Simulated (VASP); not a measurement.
Wanted: the native input for a VASP 6.6.1 run.

```yaml
Task: electric field gradients
Functional: PBE
Potentials_or_basis: VASP PAW PBE potentials, release 64 (Be)
Cutoff: 520 eV
k_mesh: 20 × 20 × 20
Occupations: fermi-dirac, width 0.08 eV
Spin: no spin polarisation
Dipole_correction: no
Further_INCAR_settings: ALGO = Normal; EDIFF = 1e-08; NBANDS = 7
```

The structure of Be lies in POSCAR:

```
Be
1.0
    0.0000000000      1.5869014314      1.5631575183
    1.5869014314      0.0000000000      1.5631575183
    1.5869014314      1.5869014314      0.0000000000
Be
1
Direct
    0.0000000000      0.0000000000      0.0000000000
```

This cell differs from its parent crystal: z stretched by -1 % at fixed volume.

These files were run (other wordings do the same):

INCAR

```
ALGO     = Normal         # electronic algorithm
EDIFF    = 1E-8           # SCF threshold, eV
ENCUT    = 520            # plane-wave cutoff, eV
GGA      = PE             # functional
GGA_COMPAT= False        
ISIF     = 2              # what is computed and relaxed
ISMEAR   = -1             # smearing method
LASPH    = True           # aspherical terms in the spheres
LCHARG   = False          # write CHGCAR
LEFG     = True         
LREAL    = False          # projectors in reciprocal space
LWAVE    = False          # write WAVECAR
NBANDS   = 7              # bands
NELM     = 120            # most SCF steps
PREC     = Accurate       # precision mode
SIGMA    = 0.08           # smearing width, eV
```

KPOINTS

```
k-points
0
Gamma
  20 20 20
```

Potentials or basis: VASP PAW PBE potentials, release 64 (Be).

Run with:

```bash
$ cat potpaw_PBE.64/Be/POTCAR > POTCAR
$ mpirun -np 1 vasp_std > vasp.out
```

It gave:

```json
{
  "Pressure": "0.2 GPa",
  "Band gap on the k mesh": "zero (bands 1 and 2 overlap by 1.07 eV)",
  "Largest electric field gradient by atom": "Be +0.08 V/Å²"
}
```

Caveat: without QUAD_EFG the Cq values of the log hold for a quadrupole moment of 1 mb, not for the nuclei.

It took 65 s on 1 thread of Intel Xeon 8481C (shared host), peak memory 0.14 GiB.
